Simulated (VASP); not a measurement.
# Nb in VASP: relaxation of the atoms with PBE

Aim: the relaxation of the atoms of Nb with PBE.

Program: VASP 6.6.1. These are calculated values, not measurements. Logs are shortened: lines on timing, memory, paths and dates and some standing lists are left out, and cuts for length are marked.

## (1) The cell of the first run

The cell holds a slab with vacuum, 3 atoms: a = 4.683 Å, b = 4.683 Å, c = 17.912 Å, α = 90.00°, β = 90.00°, γ = 120.00°.

## (2) Relaxation of the atoms, PBE

Input file INCAR:

```
ALGO = Normal ; DIPOL = 0.5 0.5 0.500
EDIFF = 1E-6 ; EDIFFG = -0.01
ENCUT = 520 ; GGA = PE
IBRION = 2 ; IDIPOL = 3
ISIF = 2 ; ISMEAR = -1
LASPH = T ; LCHARG = F
LDIPOL = T ; LREAL = F
LWAVE = F ; NELM = 100
NSW = 32 ; PREC = Accurate
SIGMA = 0.08
```

Input file KPOINTS:

```
k-points
0
Gamma
  9 9 1
```

Input file POSCAR:

```
Nb
1.0
    4.6833292383      0.0000000000      0.0000000000
   -2.3416646191      4.0558820946      0.0000000000
    0.0000000000      0.0000000000     17.9120000000
Nb
3
Direct
    0.1666666667      0.3333333333      0.4718290139
    0.5000000000      1.0000000000      0.4999999986
    0.8333333333      0.6666666667      0.5281709873
```

Potentials or basis: VASP PAW PBE potentials, release 64 (Nb_sv).

Started as:

```console
> cat potpaw_PBE.64/Nb_sv/POTCAR > POTCAR
> mpirun -np 1 vasp_std > vasp.out
```

OUTCAR:

```text
EDIFF = 1E-6
   EDIFFG = -0.01
   ENCUT = 520
   GGA = PE
   IBRION = 2
   ISIF = 2
   ISMEAR = -1
   LASPH = T
   LREAL = F
   NELM = 100
   NSW = 32
   PREC = Accurate

 ion  position               nearest neighbor table
   1  0.167  0.333  0.472-   2 2.75   2 2.75   2 2.75   3 2.89   3 2.89   3 2.89
   2  0.500  0.000  0.500-   1 2.75   1 2.75   1 2.75   3 2.75   3 2.75   3 2.75
   3  0.833  0.667  0.528-   2 2.75   2 2.75   2 2.75   1 2.89   1 2.89   1 2.89

  LATTYP: Found a hexagonal cell.
 ALAT       =     4.6833292383
 C/A-ratio  =     3.8246296787

  Lattice vectors:

 A1 = (   4.6833292383,   0.0000000000,   0.0000000000)
 A2 = (  -2.3416646191,   4.0558820946,   0.0000000000)
 A3 = (   0.0000000000,   0.0000000000,  17.9120000000)

Analysis of symmetry for initial positions (statically):
=====================================================================
 Subroutine PRICEL returns:
 Original cell was already a primitive cell.

 Routine SETGRP: Setting up the symmetry group for a
 hexagonal supercell.

 Subroutine GETGRP returns: Found 12 space group operations
 (whereof  4 operations were pure point group operations)
 out of a pool of 24 trial point group operations.

The static configuration has the point symmetry C_2h.
 The point group associated with its full space group is D_3d.

Analysis of symmetry for dynamics (positions and initial velocities):
=====================================================================
 Subroutine PRICEL returns:
 Original cell was already a primitive cell.

 Routine SETGRP: Setting up the symmetry group for a
 hexagonal supercell.

 Subroutine GETGRP returns: Found 12 space group operations
 (whereof  4 operations were pure point group operations)
 out of a pool of 24 trial point group operations.

The dynamic configuration has the point symmetry C_2h.
 The point group associated with its full space group is D_3d.

 Subroutine INISYM returns: Found 12 space group operations
 (whereof  4 operations are pure point group operations),
 and found     1 'primitive' translations

----------------------------------------------------------------------------------------

                                     Primitive cell

  volume of cell :     340.2390

  direct lattice vectors                    reciprocal lattice vectors
     4.683329238  0.000000000  0.000000000     0.213523318  0.123277745  0.000000000
    -2.341664619  4.055882095  0.000000000     0.000000000  0.246555491  0.000000000
     0.000000000  0.000000000 17.912000000     0.000000000  0.000000000  0.055828495

  length of vectors
     4.683329238  4.683329238 17.912000000     0.246555491  0.246555491  0.055828495

  position of ions in fractional coordinates (direct lattice)
     0.166666667  0.333333333  0.471829014
     0.500000000  0.000000000  0.499999999
     0.833333333  0.666666667  0.528170987

  ion indices of the primitive-cell ions
   primitive index   ion index
                 1           1
                 2           2
                 3           3

----------------------------------------------------------------------------------------

 KPOINTS: k-points

Automatic generation of k-mesh.
 Grid dimensions read from file:
 generate k-points for:    9    9    1

 Generating k-lattice:

  Cartesian coordinates                     Fractional coordinates (reciprocal lattice)
     0.023724813  0.013697527  0.000000000     0.111111111  0.000000000  0.000000000
     0.000000000  0.027395055  0.000000000     0.000000000  0.111111111  0.000000000
     0.000000000  0.000000000  0.055828495     0.000000000  0.000000000  1.000000000

  Length of vectors
     0.027395055  0.027395055  0.055828495

[... 49 lines left out ...]
   TEBEG  =    0.0;   TEEND  =   0.0 temperature during run
   PSTRESS=    0.0 pullay stress
   NELECT =      39.0000    total number of electrons
   NUPDOWN=      -1.0000    fix difference up-down
   EMIN   =  10.00;   EMAX   =-10.00  energy-range for DOS
   EFERMI =   0.00;   METHOD = LEGACY
   ISMEAR =    -1;   SIGMA  =   0.08  broadening in eV -4-tet -1-fermi 0-gaus
   EFERMI_NEDOS =   21; number of points for ismear=-14 and -15
   IALGO  =     38    algorithm
   IMIX   =      4    mixing-type and parameters
     AMIX     =   0.40;   BMIX     =  1.00
     AMIX_MAG =   1.60;   BMIX_MAG =  1.00
  volume/ion in A,a.u.               =     113.41       765.35
  Fermi-wavevector in a.u.,A,eV,Ry     =   0.795246  1.502798  8.604552  0.632417
  Thomas-Fermi vector in A             =   1.901537
   LORBIT       =      0    0 simple, 1 ext, 2 COOP (PROOUT), +10 PAW based schemes
   GGA     = PE    functional components
   LHFCALC =     F    Hartree Fock is set to
   AEXX    =    0.0000 exact exchange contribution
   IVDW    =     0    specifies the selected vdW correction
   LEPSILON=     F    determine dielectric tensor
   LRPA    =     F    only Hartree local field effects (RPA)
 conjugate gradient relaxation of ions
 non-spin polarized calculation
  energy-cutoff  :      520.00
  volume of cell :      340.24
 maximum number of plane-waves:      9201
 NGX is ok and might be reduce to    36
   NGX = 17   NGY = 17   NGZ = 67

 dipolmoment           0.000000      0.000000     -0.000000 electrons x Angstroem

--------------------------------------- Ionic step        1  -------------------------------------------

 number of electron      39.0000000 magnetization

 Free energy of the ion-electron system (eV)
  ---------------------------------------------------
  ext. energy  EPLUGINS =         0.00000000
  ---------------------------------------------------
  free energy    TOTEN  =       -24.58678778 eV

  energy without entropy =      -24.50493978  energy(sigma->0) =      -24.54586378

------------------------ aborting loop because EDIFF is reached ----------------------------------------

  FORCE on cell =-STRESS in cart. coord.  units (eV):
  Direction    XX          YY          ZZ          XY          YZ          ZX
  --------------------------------------------------------------------------------------
  -------------------------------------------------------------------------------------
  Total       -5.3591576     -5.3591576     -0.0495889     -0.0000000     -0.0000000     -0.0000000
  in kB      -25.2361453    -25.2361453     -0.2335130     -0.0000000     -0.0000000     -0.0000000
  external PRESSURE =     -16.9019346 kB  Pullay stress =       0.0000000 kB

 VOLUME and BASIS-vectors are now :
 -----------------------------------------------------------------------------
  energy-cutoff  :      520.00
  volume of cell :      340.24
      direct lattice vectors                 reciprocal lattice vectors
     4.683329238  0.000000000  0.000000000     0.213523318  0.123277745  0.000000000
    -2.341664619  4.055882095  0.000000000     0.000000000  0.246555491  0.000000000
     0.000000000  0.000000000 17.912000000     0.000000000  0.000000000  0.055828495

 POSITION                                       TOTAL-FORCE (eV/Angst)
 -----------------------------------------------------------------------------------
      0.00000      1.35196      8.45140         0.000000     -0.000000      0.010945
      2.34166      0.00000      8.95600         0.000000      0.000000      0.000000
      2.34166      2.70392      9.46060        -0.000000      0.000000     -0.010945
 -----------------------------------------------------------------------------------
    total drift:                               -0.000000      0.000000      0.000090

  FREE ENERGIE OF THE ION-ELECTRON SYSTEM (eV)
  ---------------------------------------------------
  free  energy   TOTEN  =       -24.5867877770 eV

  energy  without entropy=      -24.5049397808  energy(sigma->0) =      -24.54586378

--------------------------------------- Ionic step        2  -------------------------------------------

 number of electron      39.0000000 magnetization

 dipolmoment           0.000000      0.000000      0.000000 electrons x Angstroem

 Free energy of the ion-electron system (eV)
  ---------------------------------------------------
  ext. energy  EPLUGINS =         0.00000000
  ---------------------------------------------------
  free energy    TOTEN  =       -24.58679737 eV

  energy without entropy =      -24.50507461  energy(sigma->0) =      -24.54593599

 E-fermi :  -1.5856     XC(G=0):  -3.1158

 val. band max:       -1.6090921389   @ k =   0.2222   0.2222   0.0000
 cond. band min:      -1.5188141462   @ k =   0.2222   0.1111   0.0000
 fundamental gap:      0.0902779927
 Fermi energy:        -1.5855825799

 k-point     1 :       0.0000    0.0000    0.0000
  band No.  band energies     occupation
      1     -56.3613      2.00000
      2     -56.1271      2.00000
      3     -55.9678      2.00000
      4     -32.6465      2.00000
      5     -32.6465      2.00000
      6     -32.4722      2.00000
[... 301 lines left out ...]
     22      -0.8224      0.00014
     23       0.1053      0.00000

------------------------ aborting loop because EDIFF is reached ----------------------------------------

 vacuum level on the upper side and lower side of the slab       (xc-potential included)        -0.086        -0.086

  FORCE on cell =-STRESS in cart. coord.  units (eV):
  Direction    XX          YY          ZZ          XY          YZ          ZX
  --------------------------------------------------------------------------------------
  -------------------------------------------------------------------------------------
  Total       -5.3532730     -5.3532730     -0.0382146     -0.0000000     -0.0000000      0.0000000
  in kB      -25.2084349    -25.2084349     -0.1799518     -0.0000000     -0.0000000      0.0000000
  external PRESSURE =     -16.8656072 kB  Pullay stress =       0.0000000 kB

 VOLUME and BASIS-vectors are now :
 -----------------------------------------------------------------------------
  energy-cutoff  :      520.00
  volume of cell :      340.24
      direct lattice vectors                 reciprocal lattice vectors
     4.683329238  0.000000000  0.000000000     0.213523318  0.123277745  0.000000000
    -2.341664619  4.055882095  0.000000000     0.000000000  0.246555491  0.000000000
     0.000000000  0.000000000 17.912000000     0.000000000  0.000000000  0.055828495

 POSITION                                       TOTAL-FORCE (eV/Angst)
 -----------------------------------------------------------------------------------
      0.00000      1.35196      8.45193         0.000000     -0.000000      0.006918
      2.34166      0.00000      8.95600         0.000000     -0.000000      0.000000
      2.34166      2.70392      9.46007        -0.000000      0.000000     -0.006918
 -----------------------------------------------------------------------------------
    total drift:                               -0.000000      0.000000      0.000090

  FREE ENERGIE OF THE ION-ELECTRON SYSTEM (eV)
  ---------------------------------------------------
  free  energy   TOTEN  =       -24.5867973683 eV

  energy  without entropy=      -24.5050746059  energy(sigma->0) =      -24.54593599

 reached required accuracy - stopping structural energy minimisation

 vacuum level on the upper side and lower side of the slab         2.498         2.498
```

It took 5.7 min on 1 thread of Intel Xeon 8259CL, shared host; peak memory 0.48 GiB.

Results:

- Free energy: -24.5868 eV
- Energy gained by relaxing: 0.0 meV/atom
- Ionic steps: 2
- Largest force after relaxing: 0.007 eV/Å
- Band gap on the k mesh: zero (an odd number of electrons rules out a gap without spin polarisation)

Forces in eV/Å, atoms in the order of the input:
```
Nb   0.000  0.000  0.007
Nb   0.000  0.000  0.000
Nb   0.000  0.000 -0.007
```

Final structure:
```
CELL_PARAMETERS angstrom
4.68333 0.00000 0.00000
-2.34166 4.05588 0.00000
0.00000 0.00000 17.91200
ATOMIC_POSITIONS crystal
Nb 0.16667 0.33333 0.47186
Nb 0.50000 0.00000 0.50000
Nb 0.83333 0.66667 0.52814
```

Levels at points of the mesh, in eV from the Fermi level:
```
           k point  band 16  band 17  band 18  band 19  band 20  band 21  band 22  band 23
(0.00, 0.00, 0.00)    -0.83    -0.83    -0.54    -0.48     0.10     0.10     1.03     1.68
```
